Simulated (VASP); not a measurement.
P: single point with PBEsol

Crystal: P.

```
P
1.0
    -1.69151    2.51517    1.85894
     1.69151   -2.51517    1.85894
     1.69151    2.51517   -1.85894
P
2
Direct
  0.77976 0.05036 0.72937
  0.21183 0.95962 0.25505
```

```
Program                : VASP 6.6.1
Task                   : single point
Functional             : PBEsol
Potentials or basis    : VASP PAW PBE potentials, release 64 (P)
Cutoff                 : 500 eV
k mesh                 : 6 × 6 × 6
Occupations            : fermi-dirac, width 0.05 eV
Spin                   : no spin polarisation
Dipole correction      : no
Further INCAR settings : ALGO = Normal; EDIFF = 1e-06; NBANDS = 12
```

| Property | Result |
| --- | --- |
| Pressure | -2.0 GPa |
| Largest force | 0.075 eV/Å |
| Band gap on the k mesh | zero (bands 5 and 6 overlap by 1.04 eV) |

Forces on the atoms (eV/Å):
```
P    0.031 -0.037  0.058
P   -0.031  0.037 -0.058
```

Stress tensor (GPa, compression positive):
```
-1.43  0.00 -0.13
 0.00 -1.53 -2.61
-0.13 -2.61 -3.03
```

Levels at points of the mesh, in eV from the Fermi level:
| k point | band 3 | band 4 | band 5 | band 6 | band 7 | band 8 |
| --- | --- | --- | --- | --- | --- | --- |
| (0.00, 0.00, 0.00) | -2.95 | -2.44 | -2.18 | 1.75 | 2.81 | 3.80 |
| (0.50, 0.00, 0.00) | -2.93 | -2.06 | -0.70 | 0.74 | 0.92 | 1.56 |
| (0.00, 0.50, 0.50) | -2.65 | -2.31 | -1.18 | 0.34 | 0.44 | 2.07 |
| (0.00, 0.50, 0.00) | -6.62 | -5.49 | -4.94 | 0.40 | 6.76 | 7.35 |
| (0.50, 0.00, 0.50) | -6.59 | -5.49 | -4.95 | 0.42 | 6.75 | 7.33 |
| (0.50, 0.50, 0.00) | -3.45 | -2.93 | -0.33 | -0.11 | 0.22 | 0.45 |
| (0.00, 0.00, 0.50) | -3.47 | -2.91 | -0.35 | -0.11 | 0.20 | 0.47 |
| (0.50, 0.50, 0.50) | -7.32 | -5.39 | -4.86 | 0.37 | 6.66 | 8.22 |

Wall time 29 s on 1 thread of Intel Xeon 8481C (shared host), peak memory 0.17 GiB.

Caveat: the k points lie up to 0.37 Å⁻¹ apart, too coarse for converged energies and pressures of a metal; the PAW data sets were made with another functional, which shifts forces and pressure a little.
